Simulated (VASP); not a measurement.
A run of VASP 6.6.1 is set up as follows.

File INCAR:

```
SYSTEM = MgSe
ALGO = Normal
EDIFF = 1E-6
ENCUT = 600
GGA = PE
GGA_COMPAT = .False.
ISIF = 2
ISMEAR = 0
LASPH = .True.
LCHARG = .False.
LREAL = .False.
LWAVE = .False.
NBANDS = 11
NELM = 120
PREC = Accurate
SIGMA = 0.01
```

The input KPOINTS:

```
k-points
0
Gamma
  4 4 4
  0 0 0
```

Contents of POSCAR:

```
MgSe
1.0
   -0.0239500000      2.7432000000      2.7756300000
    2.7058000000      0.0289900000      2.7227000000
    2.7549200000      2.7393800000     -0.0201300000
Mg Se
1 1
Direct
    0.0543640134      0.9922827635      0.9674217380
    0.4749600000      0.5409400000      0.4597600000
```

Potentials or basis: VASP PAW PBE potentials, release 64 (Mg, Se).

Run with:

```console
$ cat potpaw_PBE.64/Mg/POTCAR potpaw_PBE.64/Se/POTCAR > POTCAR
$ mpirun -np 1 vasp_std > vasp.out
```

**Question.** Predict the largest force.

**Answer.** 0.784 eV/Å.

**Question.** Estimate the band gap on the k mesh.

**Answer.** 1.62 eV (least direct gap 2.32 eV).

**Question.** What does it give for the pressure?

**Answer.** 3.1 GPa.

Forces on the atoms (eV/Å):
```
Mg   0.210 -0.743 -0.133
Se  -0.210  0.743  0.133
```

Caveat: the k points lie up to 0.50 Å⁻¹ apart. PBE gaps usually lie below the measured ones, often by a third to a half.

Time and hardware: the PBE single point behind this (2 atoms in its input) took 26 s of wall time on one MPI rank of Intel Xeon 8259CL. The host was shared with other jobs, which can slow a run.
